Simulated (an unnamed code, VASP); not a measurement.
# One calculation of Gd, two programs

INCAR

```
PREC     = Accurate       # precision mode
ENCUT    = 520            # plane-wave cutoff, eV
EDIFF    = 1E-7           # SCF threshold, eV
ISMEAR   = -1             # smearing method
SIGMA    = 0.05           # smearing width, eV
LREAL    = F              # projectors in reciprocal space
LASPH    = T              # aspherical terms in the spheres
NELM     = 150            # most SCF steps
ALGO     = Normal         # electronic algorithm
ISIF     = 2              # what is computed and relaxed
LWAVE    = F              # write WAVECAR
LCHARG   = T              # write CHGCAR
ISPIN    = 2              # spin polarisation
MAGMOM   = 7              # initial moments
LORBIT   = 11             # projections on sites
LMAXMIX  = 6              # l up to which the mixer works
GGA      = PS             # functional
LELF     = T              # ELF
LVHAR    = T            
NBANDS   = 19             # bands
```

File KPOINTS:

```
regular mesh
0
Gamma
  9 9 9
```

POSCAR

```
Gd
1.0
   -1.9976317802      1.9976317802      1.9976317802
    1.9976317802     -1.9976317802      1.9976317802
    1.9976317802      1.9976317802     -1.9976317802
Gd
1
Direct
    0.0000000000      0.0000000000      0.0000000000
```

input.yaml

```yaml
crystal:
  lattice:
    - [-1.9976317802, 1.9976317802, 1.9976317802]
    - [1.9976317802, -1.9976317802, 1.9976317802]
    - [1.9976317802, 1.9976317802, -1.9976317802]
  atoms:
    - { symbol: Gd, position: [0.0, 0.0, 0.0], spin: 7.0 }
kpoints:
  mp_grid: { grid: [9, 9, 9] }
scf:
  occupations: { method: fermi_dirac, width: 0.05 }
hamiltonian:
  xc: pbesol
  pseudopotentials: { kind: all_electron, lapw: { basis_error: 0.0005 } }
magnetization:
  spin_polarized: true
output:
  forces: true
  stress: true
  eigenvalues: true
```

Change from the starting cell: volume scaled by 0.96.

Alike in both runs: task single point; functional PBEsol; k mesh 9 × 9 × 9; occupations fermi-dirac, width 0.05 eV; collinear spin.

|  | VASP | unnamed code |
| --- | --- | --- |
| version | VASP 6.6.1 | unnamed code |
| potentials or method | VASP PAW PBE potentials, release 64 (Gd), cutoff 520 eV | all-electron LAPW, scalar-relativistic |

The unnamed code gave:

* gap on the k mesh at the Fermi level (eV): none
* pressure (GPa): -1.1
* net moment per atom (μB): 7.59
* size of the moment on the site where the two differ most (μB): 7.42

Task: What did VASP give for the same quantities?

Result: gap on the k mesh at the Fermi level (eV): none; pressure (GPa): -1.0; net moment per atom (μB): 7.59; size of the moment on the site where the two differ most (μB): 7.00.

VASP's potentials were made for PBE, not for PBEsol. Site moments also hang on the region over which each program counts them. A gap of «none» marks a metal or a gap that the smearing closes. The unnamed code ran all-electron here, and VASP with PAW potentials.

Spin-orbit coupling is off throughout. Noted on the unnamed code's run: the open f shell may have settled in a state that isn't the lowest.

Cost of the runs:

|  | VASP | unnamed code |
| --- | --- | --- |
| wall time | not given | 9.3 s |
| run on | 1 core | 2 threads |
| processor | Intel Xeon Platinum 8488C (Sapphire Rapids) | Arm Neoverse V1 |
| launch command | `mpirun -np 1 vasp_std > vasp.out` | `dft run input.yaml --threads 2 --pin off --max-ram 6144MiB --backend cpu --events-out ev --progress --plain --runs-dir out` |

Each time is that of a single run on a shared host, so it is rough. A time includes anything else that the run computed. The unnamed code was a development build. These times show the scale of the cost.
